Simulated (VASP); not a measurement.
Write the native input for VASP 6.6.1 that does the following.

```yaml
Task: single point
Functional: r2SCAN
Potentials_or_basis: VASP PAW PBE potentials, release 64 (W_sv, Se)
Cutoff: 520 eV
k_mesh: 12 × 12 × 2
Occupations: gaussian, width 0.05 eV
Spin: no spin polarisation
Dipole_correction: no
Further_INCAR_settings: ALGO = Normal; EDIFF = 1e-07; NBANDS = 20
```

The system is WSe2, a slab with vacuum.

```
W Se
1.0
     3.31794    0.00000    0.00000
    -1.65897    2.87342    0.00000
     0.00000    0.00000   16.65814
W Se
1 2
Direct
  0.00547 0.00534 0.00013
  0.33869 0.67280 0.09866
  0.32251 0.65519 0.90121
```

This cell differs from its parent crystal: atoms moved at random.

The input as run:

POSCAR

```
WSe2
1.0
    3.3179375931      0.0000000000      0.0000000000
   -1.6589687966      2.8734182438      0.0000000000
    0.0000000000      0.0000000000     16.6581424200
W Se
1 2
Direct
    0.0054659671      0.0053409914      0.0001304895
    0.3386860929      0.6728032086      0.0986602218
    0.3225146066      0.6551891333      0.9012092887
```

INCAR.step1

```
PREC = Accurate
ENCUT = 520
ISMEAR = 0
SIGMA = 0.05
LREAL = F
LASPH = T
NELM = 100
NBANDS = 20
GGA = PE
ALGO = Normal
EDIFF = 1E-4
LWAVE = T
LCHARG = F
```

INCAR.step2

```
PREC = Accurate
ENCUT = 520
EDIFF = 1E-7
ISMEAR = 0
SIGMA = 0.05
LREAL = F
LASPH = T
NELM = 100
ALGO = Normal
ISIF = 2
LWAVE = F
LCHARG = F
METAGGA = R2SCAN
LMIXTAU = T
NBANDS = 20
ISTART = 1
```

KPOINTS

```
regular mesh
0
Gamma
  12 12 2
```

Potentials or basis: VASP PAW PBE potentials, release 64 (W_sv, Se).

Run with:

```console
$ cat potpaw_PBE.64/W_sv/POTCAR potpaw_PBE.64/Se/POTCAR > POTCAR
$ cp INCAR.step1 INCAR
$ mpirun -np 1 vasp_std > vasp.out
$ cp INCAR.step2 INCAR
$ mpirun -np 1 vasp_std > vasp.out
```

Results of the run:

The largest force is 0.607 eV/Å and the band gap on the k mesh is 1.59 eV.

Caveat: the cell differs from its parent crystal (atoms moved at random); there is no dipole correction, which matters where the two faces differ; the PAW data sets were made with another functional, which shifts forces and pressure a little; spin-orbit coupling is left out, which moves the levels of the heavy elements.

Wall time 53 min on 1 thread of Intel Xeon 8259CL, on a shared host, peak memory 0.65 GiB.
